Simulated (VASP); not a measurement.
# Sr3SbRh3 (Pm-3m) in VASP: single point with PBE

Aim: the single point of Sr3SbRh3 with PBE.

Everything below comes from runs of VASP 6.6.1. Logs are shortened: lines on timing, memory, paths and dates and some standing lists are left out, and cuts for length are marked.

### 1 The cell of the first run

It takes space group Pm-3m (No. 221, cubic). The conventional cell has a = 5.710 Å, b = 5.710 Å, c = 5.710 Å, α = 90.00°, β = 90.00°, γ = 90.00°. Sr (site symmetry 4/mmm) has 4 Rh at 2.85 Å within 3.8 Å. Within 3.8 Å of Sb (site symmetry m-3m) lie 6 Rh at 2.85 Å. Within 3.8 Å of Rh (site symmetry 4/mmm) lie 4 Sr at 2.85 Å and 2 Sb at 2.85 Å.

### 2 Single point, PBE

File POSCAR:

```
Sr3SbRh3
1.0
    5.7097101638      0.0000000000      0.0000000000
    0.0000000000      5.7097101638      0.0000000000
    0.0000000000      0.0000000000      5.7097101638
Sr Sb Rh
3 1 3
Direct
    0.0000000000      0.5000000000      0.0000000000
    0.0000000000      0.0000000000      0.5000000000
    0.5000000000      0.0000000000      0.0000000000
    0.5000000000      0.5000000000      0.5000000000
    0.5000000000      0.0000000000      0.5000000000
    0.5000000000      0.5000000000      0.0000000000
    0.0000000000      0.5000000000      0.5000000000
```

File INCAR.step1:

```
PREC     = Accurate       # precision mode
ENCUT    = 520            # plane-wave cutoff, eV
EDIFF    = 1E-6           # SCF threshold, eV
ISMEAR   = 0              # smearing method
SIGMA    = 0.1            # smearing width, eV
LREAL    = False          # projectors in reciprocal space
LASPH    = True           # aspherical terms in the spheres
NELM     = 60             # most SCF steps
ALGO     = Fast           # electronic algorithm
ISIF     = 2              # what is computed and relaxed
LWAVE    = False          # write WAVECAR
LCHARG   = True           # write CHGCAR
LMAXMIX  = 4              # l up to which the mixer works
GGA      = PE             # functional
NBANDS   = 49             # bands
```

File KPOINTS.step1:

```
Automatic mesh
0
Gamma
  8 8 8
```

File INCAR.step2:

```
PREC     = Accurate       # precision mode
ENCUT    = 520            # plane-wave cutoff, eV
EDIFF    = 1E-6           # SCF threshold, eV
ISMEAR   = -5             # smearing method
SIGMA    = 0.1            # smearing width, eV
LREAL    = False          # projectors in reciprocal space
LASPH    = True           # aspherical terms in the spheres
NELM     = 60             # most SCF steps
ALGO     = Fast           # electronic algorithm
ISIF     = 2              # what is computed and relaxed
LWAVE    = False          # write WAVECAR
LCHARG   = False          # write CHGCAR
LMAXMIX  = 4              # l up to which the mixer works
GGA      = PE             # functional
LORBIT   = 10             # projections on sites
NBANDS   = 49             # bands
NEDOS    = 1001           # points of the DOS
ICHARG   = 11             # starting density
```

File KPOINTS.step2:

```
Automatic mesh
0
Gamma
  12 12 12
```

Potentials or basis: VASP PAW PBE potentials, release 64 (Sr_sv, Sb, Rh_pv).

Run with:

```
cat potpaw_PBE.64/Sr_sv/POTCAR potpaw_PBE.64/Sb/POTCAR potpaw_PBE.64/Rh_pv/POTCAR > POTCAR
cp INCAR.step1 INCAR
cp KPOINTS.step1 KPOINTS
mpirun -np 1 vasp_std > vasp.out
cp INCAR.step2 INCAR
cp KPOINTS.step2 KPOINTS
mpirun -np 1 vasp_std > vasp.out
```

OUTCAR:

```text
PREC = Accurate
   ENCUT = 520
   EDIFF = 1E-6
   ISMEAR = -5
   LREAL = False
   LASPH = True
   NELM = 60
   ISIF = 2
   GGA = PE
   LORBIT = 10
   ICHARG = 11

 ion  position               nearest neighbor table
   1  0.000  0.500  0.000-   6 2.85   7 2.85   7 2.85   6 2.85   3 4.04   2 4.04   4 4.04   4 4.04
                             2 4.04   3 4.04   2 4.04   3 4.04   4 4.04   2 4.04   4 4.04   3 4.04
   2  0.000  0.000  0.500-   5 2.85   7 2.85   7 2.85   5 2.85   3 4.04   1 4.04   3 4.04   1 4.04
                             4 4.04   4 4.04   1 4.04   3 4.04   4 4.04   1 4.04   3 4.04   4 4.04
   3  0.500  0.000  0.000-   5 2.85   6 2.85   5 2.85   6 2.85   2 4.04   2 4.04   4 4.04   4 4.04
                             1 4.04   4 4.04   1 4.04   4 4.04   1 4.04   2 4.04   2 4.04   1 4.04
   4  0.500  0.500  0.500-   5 2.85   6 2.85   7 2.85   6 2.85   5 2.85   7 2.85   1 4.04   3 4.04
                             1 4.04   2 4.04   3 4.04   2 4.04   3 4.04   1 4.04   2 4.04   3 4.04
   5  0.500  0.000  0.500-   2 2.85   3 2.85   4 2.85   3 2.85   4 2.85   2 2.85
   6  0.500  0.500  0.000-   1 2.85   3 2.85   4 2.85   4 2.85   3 2.85   1 2.85
   7  0.000  0.500  0.500-   1 2.85   2 2.85   4 2.85   1 2.85   2 2.85   4 2.85

  LATTYP: Found a simple cubic cell.
 ALAT       =     5.7097101638

  Lattice vectors:

 A1 = (   5.7097101638,   0.0000000000,   0.0000000000)
 A2 = (   0.0000000000,   5.7097101638,   0.0000000000)
 A3 = (   0.0000000000,   0.0000000000,   5.7097101638)

Analysis of symmetry for initial positions (statically):
=====================================================================
 Subroutine PRICEL returns:
 Original cell was already a primitive cell.

 Routine SETGRP: Setting up the symmetry group for a
 simple cubic supercell.

 Subroutine GETGRP returns: Found 48 space group operations
 (whereof 48 operations were pure point group operations)
 out of a pool of 48 trial point group operations.

The static configuration has the point symmetry O_h .

Analysis of symmetry for dynamics (positions and initial velocities):
=====================================================================
 Subroutine PRICEL returns:
 Original cell was already a primitive cell.

 Routine SETGRP: Setting up the symmetry group for a
 simple cubic supercell.

 Subroutine GETGRP returns: Found 48 space group operations
 (whereof 48 operations were pure point group operations)
 out of a pool of 48 trial point group operations.

The dynamic configuration has the point symmetry O_h .

 Subroutine INISYM returns: Found 48 space group operations
 (whereof 48 operations are pure point group operations),
 and found     1 'primitive' translations

----------------------------------------------------------------------------------------

                                     Primitive cell

  volume of cell :     186.1411

  direct lattice vectors                    reciprocal lattice vectors
     5.709710164  0.000000000  0.000000000     0.175140239  0.000000000  0.000000000
     0.000000000  5.709710164  0.000000000     0.000000000  0.175140239  0.000000000
     0.000000000  0.000000000  5.709710164     0.000000000  0.000000000  0.175140239

  length of vectors
     5.709710164  5.709710164  5.709710164     0.175140239  0.175140239  0.175140239

  position of ions in fractional coordinates (direct lattice)
     0.000000000  0.500000000  0.000000000
     0.000000000  0.000000000  0.500000000
     0.500000000  0.000000000  0.000000000
     0.500000000  0.500000000  0.500000000
     0.500000000  0.000000000  0.500000000
     0.500000000  0.500000000  0.000000000
     0.000000000  0.500000000  0.500000000

  ion indices of the primitive-cell ions
   primitive index   ion index
                 1           1
                 2           2
                 3           3
                 4           4
                 5           5
                 6           6
                 7           7

----------------------------------------------------------------------------------------

 KPOINTS: Automatic mesh

Automatic generation of k-mesh.
 Grid dimensions read from file:
 generate k-points for:   12   12   12

 Generating k-lattice:

  Cartesian coordinates                     Fractional coordinates (reciprocal lattice)
     0.014595020  0.000000000  0.000000000     0.083333333  0.000000000  0.000000000
     0.000000000  0.014595020  0.000000000     0.000000000  0.083333333  0.000000000
     0.000000000  0.000000000  0.014595020     0.000000000  0.000000000  0.083333333

  Length of vectors
     0.014595020  0.014595020  0.014595020

  Shift w.r.t. Gamma in fractional coordinates (k-lattice)
     0.000000000  0.000000000  0.000000000

 TETIRR: Found    854 inequivalent tetrahedra from    10368

 Subroutine IBZKPT returns following result:
 ===========================================

 Found     84 irreducible k-points:

 Following reciprocal coordinates:
            Coordinates               Weight
  0.000000  0.000000  0.000000      1.000000
  0.083333  0.000000  0.000000      6.000000
  0.166667  0.000000  0.000000      6.000000
  0.250000  0.000000  0.000000      6.000000
  0.333333  0.000000  0.000000      6.000000
  0.416667  0.000000  0.000000      6.000000
[... 16 lines left out ...]
  0.333333  0.333333  0.000000     12.000000
  0.416667  0.333333  0.000000     24.000000
 [... further k-points ...]
   k-points           NKPTS =     84   k-points in BZ     NKDIM =     84   number of bands    NBANDS=     49
   number of dos      NEDOS =   1001   number of ions     NIONS =      7
   total plane-waves  NPLWV =  74088
   dimension x,y,z NGX =    42 NGY =   42 NGZ =   42
   dimension x,y,z NGXF=    84 NGYF=   84 NGZF=   84
   ions per type =               3   1   3
   NGX,Y,Z   is equivalent  to a cutoff of  12.23, 12.23, 12.23 a.u.
   NGXF,Y,Z  is equivalent  to a cutoff of  24.46, 24.46, 24.46 a.u.
 SYSTEM =  unknown system
   PREC   = accura    normal or accurate (medium, high low for compatibility)
   ISTART =      0    job   : 0-new  1-cont  2-samecut
   ICHARG =     11    charge: 1-file 2-atom 10-const
   ISPIN  =      1    spin polarized calculation?
   LNONCOLLINEAR =      F non collinear calculations
   LSORBIT =      F    spin-orbit coupling
   LASPH  =      T    aspherical Exc in radial PAW
   ENCUT  =  520.0 eV  38.22 Ry    6.18 a.u.  10.62 10.62 10.62*2*pi/ulx,y,z
   NELM   =     60;   NELMIN=  2; NELMDL=  0     # of ELM steps
   EDIFF  = 0.1E-05   stopping-criterion for ELM
   LREAL  =      F    real-space projection
   EDIFFG = 0.1E-04   stopping-criterion for IOM
   NSW    =      0    number of steps for IOM
   IBRION =     -1    ionic relax: 0-MD 1-quasi-New 2-CG
   NFREE  =      0    steps in history (QN), initial steepest desc. (CG)
   ISIF   =      2    stress and relaxation
   ISYM   =      2    0-nonsym 1-usesym 2-fastsym
   POTIM  = 0.5000    time-step for ionic-motion
   TEBEG  =    0.0;   TEEND  =   0.0 temperature during run
   PSTRESS=    0.0 pullay stress
   NELECT =      80.0000    total number of electrons
   NUPDOWN=      -1.0000    fix difference up-down
   EMIN   =  10.00;   EMAX   =-10.00  energy-range for DOS
   EFERMI =   0.00;   METHOD = LEGACY
   ISMEAR =    -5;   SIGMA  =   0.10  broadening in eV -4-tet -1-fermi 0-gaus
   EFERMI_NEDOS =   21; number of points for ismear=-14 and -15
   IALGO  =     68    algorithm
   IMIX   =      4    mixing-type and parameters
     AMIX     =   0.40;   BMIX     =  1.00
     AMIX_MAG =   1.60;   BMIX_MAG =  1.00
  volume/ion in A,a.u.               =      26.59       179.45
  Fermi-wavevector in a.u.,A,eV,Ry     =   1.235447  2.334656 20.766969  1.526329
  Thomas-Fermi vector in A             =   2.370096
   LORBIT       =     10    0 simple, 1 ext, 2 COOP (PROOUT), +10 PAW based schemes
   GGA     = PE    functional components
   LHFCALC =     F    Hartree Fock is set to
   AEXX    =    0.0000 exact exchange contribution
   IVDW    =     0    specifies the selected vdW correction
   LEPSILON=     F    determine dielectric tensor
   LRPA    =     F    only Hartree local field effects (RPA)
 non-spin polarized calculation
 RMM-DIIS sequential band-by-band and
 Fermi weights with tetrahedron method with Bloechl corrections
  energy-cutoff  :      520.00
  volume of cell :      186.14
 maximum number of plane-waves:      5056

 number of electron      80.0000043 magnetization

 Free energy of the ion-electron system (eV)
  ---------------------------------------------------
  ext. energy  EPLUGINS =         0.00000000
  ---------------------------------------------------
  free energy    TOTEN  =       -30.89937131 eV

  energy without entropy =      -30.89937131  energy(sigma->0) =      -30.89937131

 E-fermi :   4.8460     XC(G=0):  -9.8579

 val. band max:        4.8420817335   @ k =   0.4167   0.1667   0.0000
 cond. band min:       4.8295382299   @ k =   0.0833   0.0833   0.0000
 fundamental gap:     -0.0125435036
 Fermi energy:         4.8460032051

 k-point     1 :       0.0000    0.0000    0.0000
  band No.  band energies     occupation
      1     -40.2259      2.00000
      2     -40.2259      2.00000
      3     -40.2259      2.00000
      4     -40.1500      2.00000
      5     -40.1500      2.00000
      6     -40.1500      2.00000
[... 41 lines left out ...]
     48       8.6746      0.00000
     49       8.6746      0.00000

 k-point     2 :       0.0833    0.0000    0.0000
  band No.  band energies     occupation
      1     -40.2259      2.00000
      2     -40.2259      2.00000
      3     -40.2258      2.00000
      4     -40.1500      2.00000
      5     -40.1500      2.00000
      6     -40.1500      2.00000
[... 41 lines left out ...]
     48       8.6192      0.00000
     49       8.6214      0.00000

 k-point     3 :       0.1667    0.0000    0.0000
  band No.  band energies     occupation
      1     -40.2258      2.00000
      2     -40.2258      2.00000
      3     -40.2257      2.00000
      4     -40.1502      2.00000
      5     -40.1500      2.00000
      6     -40.1500      2.00000
[... 1081 lines left out ...]
     48       8.1862      0.00000
     49       8.2311      0.00000

 k-point    24 :       0.4167    0.3333    0.0000
  band No.  band energies     occupation
      1     -40.2274      2.00000
      2     -40.2258      2.00000
      3     -40.2235      2.00000
      4     -40.1529      2.00000
      5     -40.1504      2.00000
      6     -40.1503      2.00000
[... 41 lines left out ...]
     48       7.8339      0.00000
     49       8.2367      0.00000

 [... further k-points ...]
[... 5 lines left out ...]
  --------------------------------------------------------------------------------------
  -------------------------------------------------------------------------------------
  Total        0.9449610      0.9449610      0.9449610      0.0000000      0.0000000     -0.0000000
  in kB        8.1335897      8.1335897      8.1335897      0.0000000      0.0000000     -0.0000000
  external PRESSURE =       8.1335897 kB  Pullay stress =       0.0000000 kB

 VOLUME and BASIS-vectors are now :
 -----------------------------------------------------------------------------
  energy-cutoff  :      520.00
  volume of cell :      186.14
      direct lattice vectors                 reciprocal lattice vectors
     5.709710164  0.000000000  0.000000000     0.175140239  0.000000000  0.000000000
     0.000000000  5.709710164  0.000000000     0.000000000  0.175140239  0.000000000
     0.000000000  0.000000000  5.709710164     0.000000000  0.000000000  0.175140239

 POSITION                                       TOTAL-FORCE (eV/Angst)
 -----------------------------------------------------------------------------------
      0.00000      2.85486      0.00000         0.000000      0.000000      0.000000
      0.00000      0.00000      2.85486         0.000000      0.000000      0.000000
      2.85486      0.00000      0.00000         0.000000      0.000000      0.000000
      2.85486      2.85486      2.85486         0.000000      0.000000      0.000000
      2.85486      0.00000      2.85486         0.000000      0.000000      0.000000
      2.85486      2.85486      0.00000         0.000000      0.000000      0.000000
      0.00000      2.85486      2.85486         0.000000      0.000000      0.000000
 -----------------------------------------------------------------------------------
    total drift:                                0.000000     -0.000000     -0.000000

  FREE ENERGIE OF THE ION-ELECTRON SYSTEM (eV)
  ---------------------------------------------------
  free  energy   TOTEN  =       -30.8993713108 eV

  energy  without entropy=      -30.8993713108  energy(sigma->0) =      -30.89937131

 total charge

# of ion       s       p       d       tot
------------------------------------------
    1        2.057   5.735   0.322   8.114
    2        2.057   5.735   0.322   8.114
    3        2.057   5.735   0.322   8.114
    4        1.093   1.183   0.047   2.323
    5        0.315   6.067   7.540  13.921
    6        0.315   6.067   7.540  13.921
    7        0.315   6.067   7.540  13.921
--------------------------------------------------
tot          8.206  36.590  23.633  68.429
```

It took 8.8 min on 1 thread of Intel Xeon 6975P-C (Granite Rapids), shared host; peak memory 0.71 GiB.

Results:

```yaml
Valence_electrons_inside_the_program's_atomic_spheres: Sr 8.11; Sb 2.32; Rh 13.92
```

Levels at points of the mesh, in eV from the Fermi level:
```tsv
k point	band 36	band 37	band 38	band 39	band 40	band 41	band 42	band 43	band 44	band 45
(0.00, 0.00, 0.00)	-1.60	-1.60	-0.63	-0.63	-0.63	-0.29	-0.17	-0.17	1.92	3.64
(0.50, 0.00, 0.00)	-0.92	-0.88	-0.63	-0.15	-0.10	-0.10	0.57	1.01	2.68	2.81
(0.50, 0.50, 0.00)	-0.87	-0.80	-0.40	-0.40	-0.19	0.53	1.36	1.39	1.39	2.12
(0.50, 0.50, 0.50)	-0.69	-0.69	-0.50	-0.50	-0.50	0.20	0.20	0.20	1.74	2.15
```

Caveat: spin-orbit coupling is left out, which moves the levels of the heavy elements.
